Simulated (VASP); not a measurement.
A run of VASP 6.6.1:

Contents of INCAR:

```
SYSTEM = H3C18N
PREC     = Accurate       ! precision mode
ENCUT    = 520            ! plane-wave cutoff, eV
EDIFF    = 1E-6           ! SCF threshold, eV
ISMEAR   = 0              ! smearing method
SIGMA    = 0.05           ! smearing width, eV
LREAL    = Auto         
LASPH    = .TRUE.         ! aspherical terms in the spheres
NELM     = 80             ! most SCF steps
ALGO     = Normal         ! electronic algorithm
ISIF     = 2              ! what is computed and relaxed
LWAVE    = .FALSE.        ! write WAVECAR
LCHARG   = .FALSE.        ! write CHGCAR
GGA      = PE             ! functional
IVDW     = 12             ! dispersion correction
NBANDS   = 57             ! bands
```

Contents of KPOINTS:

```
Automatic mesh
0
G
  2 2 1
  0 0 0
```

The input POSCAR:

```
H3C18N
1.0
    7.3980000000      0.0000000000      0.0000000000
   -3.6990000000      6.4068560000      0.0000000000
    0.0000000000      0.0000000000     12.0000000000
C N H
18 1 3
Direct
    0.0026215950     -0.0046016330      0.0575085833
    0.2221295892      0.1051183295      0.0579317500
    0.0007115022      0.3265462810      0.0580212500
    0.2240860351      0.4382753413      0.0580825833
    0.0004768016      0.6618581719      0.0576117500
    0.2243372462      0.7737582989      0.0580211667
    0.3340867137     -0.0067003223      0.0581012500
    0.5574522566      0.1049137049      0.0581385000
    0.3338338882      0.3284812395      0.0581135833
    0.5576741057      0.4404285035      0.0579206667
    0.3360405470      0.6620732540      0.0580410000
    0.5555713559      0.7718966994      0.0577716667
    0.6672496163     -0.0048173394      0.0579100000
    0.8909482686      0.1070203544      0.0578056667
    0.6693392230      0.3287081839      0.0580562500
    0.8888375387      0.4384612359      0.0579447500
    0.6674543834      0.6600020353      0.0573962500
    0.8907808190      0.7716830221      0.0571179167
    0.8341904412      0.7525574166      0.3333315833
    0.8303393648      0.7110896515      0.4149191667
    0.7050901810      0.6325764150      0.2967022500
    0.9590515910      0.7501042633      0.2985519167
```

Potentials or basis: VASP PAW PBE potentials, release 64 (C, N, H).

Launch:

```console
$ cat potpaw_PBE.64/C/POTCAR potpaw_PBE.64/N/POTCAR potpaw_PBE.64/H/POTCAR > POTCAR
$ mpirun -np 1 vasp_std > vasp.out
```

Hardware: 1 thread of Intel(R) Xeon(R) 6975P-C (Granite Rapids) (shared host).

Estimate the wall time of this run.

It took 3.1 min on 1 thread of Intel(R) Xeon(R) 6975P-C (Granite Rapids), on a shared host, peak memory 0.6 GiB. Counts: scf iterations 22, k points 4.
